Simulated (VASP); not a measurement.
Here is a VASP 6.6.1 calculation.

The input INCAR:

```
SYSTEM = SiCl5
  PREC = Accurate
  ENCUT = 500
  EDIFF = 1E-7
  ISMEAR = 0
  SIGMA = 0.2
  LREAL = .False.
  LASPH = .True.
  NELM = 120
  ALGO = Normal
  ISIF = 3
  LWAVE = .False.
  LCHARG = .False.
  GGA = PE
  IBRION = 2
  NSW = 36
  EDIFFG = -0.08
  GGA_COMPAT = .False.
  NELMIN = 4
```

File KPOINTS:

```
Automatic mesh
0
Gamma
  3 3 3
  0 0 0
```

Contents of POSCAR:

```
SiCl5
1.0
    6.1362287700      0.0000000000      0.0000000000
   -3.0681143900      5.3141300000      0.0000000000
    0.0000000000      0.0000000000      5.1222738800
Si Cl
1 5
Direct
    0.0000000000      0.0000000000      0.0000000000
    0.3333333300      0.6666666700      0.0000000000
    0.6666666700      0.3333333300      0.0000000000
    0.5000000000      0.0000000000      0.5000000000
    0.5000000000      0.5000000000      0.5000000000
    0.0000000000      0.5000000000      0.5000000000
```

Potentials or basis: VASP PAW PBE potentials, release 64 (Si, Cl).

Command:

```bash
$ cat potpaw_PBE.64/Si/POTCAR potpaw_PBE.64/Cl/POTCAR > POTCAR
$ mpirun -np 1 vasp_std > vasp.out
```

Question: Estimate the space group after relaxing (to 0.1 Å).

Answer: P6/mmm (No. 191).

Question: Predict the relaxed volume.

Answer: 27.46 Å³/atom.

Question: Predict the relaxed cell.

Answer: a = 5.124 Å, b = 5.124 Å, c = 7.246 Å, α = 90.00°, β = 90.00°, γ = 120.00°.

Final structure:
```
Si Cl
1.0
     5.12389    0.00000    0.00000
    -2.56195    4.43742    0.00000
     0.00000    0.00000    7.24600
Si Cl
1 5
Cartesian
  0.0000 0.0000 0.0000
  0.0000 2.9583 0.0000
  2.5619 1.4791 0.0000
  2.5619 0.0000 3.6230
  1.2810 2.2187 3.6230
  -1.2810 2.2187 3.6230
```

Caveat: the k points lie up to 0.47 Å⁻¹ apart in the final cell, too coarse for converged energies and pressures of a metal; a cell axis changed by over 15 % at a fixed basis, so the end point is rough; this functional lacks dispersion, which binds layers or chains, so the pressure and a relaxed spacing across them are unreliable; an odd number of electrons without spin polarisation forces a metal; a magnetic or distorted state may lie lower.

Run time: the PBE cell relaxation behind this (6 atoms in its input) needed 6.9 min on one MPI rank of Intel Xeon 8481C. The host was shared, so the time is rough.
